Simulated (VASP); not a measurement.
Crystal: ErH.

```
Er H
1.0
     3.57046    0.00000    0.00000
    -1.78523    3.09211    0.00000
     0.00000    0.00000    4.72992
Er H
2 2
Direct
  0.33333 0.66667 0.25000
  0.66667 0.33333 0.75000
  0.00000 0.00000 0.00000
  0.00000 0.00000 0.50000
```

The cell was generated, and may not be a known phase.

- Program: VASP 6.6.1
- Task: relaxation of cell and atoms
- Functional: PBE
- Potentials or basis: VASP PAW PBE potentials, release 64 (Er, H)
- Cutoff: 690 eV
- k mesh: 6 × 6 × 4
- Occupations: gaussian, width 0.1 eV
- Spin: no spin polarisation

At the start: pressure 7.8 GPa; volume 13.05 Å³/atom.

**Question.** Where does the relaxation end?

**Answer.** Over 7 steps the energy falls by 94.6 meV/atom and the volume is 15.16 Å³/atom (+16.1 %); space group P6_3/mmc (No. 194, to 0.1 Å) before and after.

Step by step:
```
step  energy change (eV)  largest force (eV/Å)  pressure (GPa)  volume (Å³)
   1              0.0000                0.0000            7.81        52.22
   2             -0.2387                0.0000            2.39        57.15
   3             -0.3109                0.0000           -1.14        61.78
   4             -0.3118                0.0000           -1.56        62.46
   5             -0.3564                0.0000           -1.03        61.71
   6             -0.3784                0.0000           -0.26        60.59
   7             -0.3785                0.0000           -0.26        60.65
```

Final structure:
```
CELL_PARAMETERS angstrom
3.55298 0.00000 0.00000
-1.77649 3.07697 0.00000
0.00000 0.00000 5.54760
ATOMIC_POSITIONS crystal
Er 0.33333 0.66667 0.25000
Er 0.66667 0.33333 0.75000
H 0.00000 0.00000 0.00000
H 0.00000 0.00000 0.50000
```

Caveat: the volume moved by over 15 % at a fixed basis, so the end points are rough; semilocal functionals describe open f shells poorly, which spoils levels, moments and volumes.

Run time: the PBE cell relaxation behind this (4 atoms in its input) took 18 min (wall time) on 4 MPI ranks of Intel Xeon Platinum 8259CL (Skylake/Cascade Lake). Launch command: `mpirun -np 4 vasp_std > vasp.out`. The host was shared, so the time is rough.
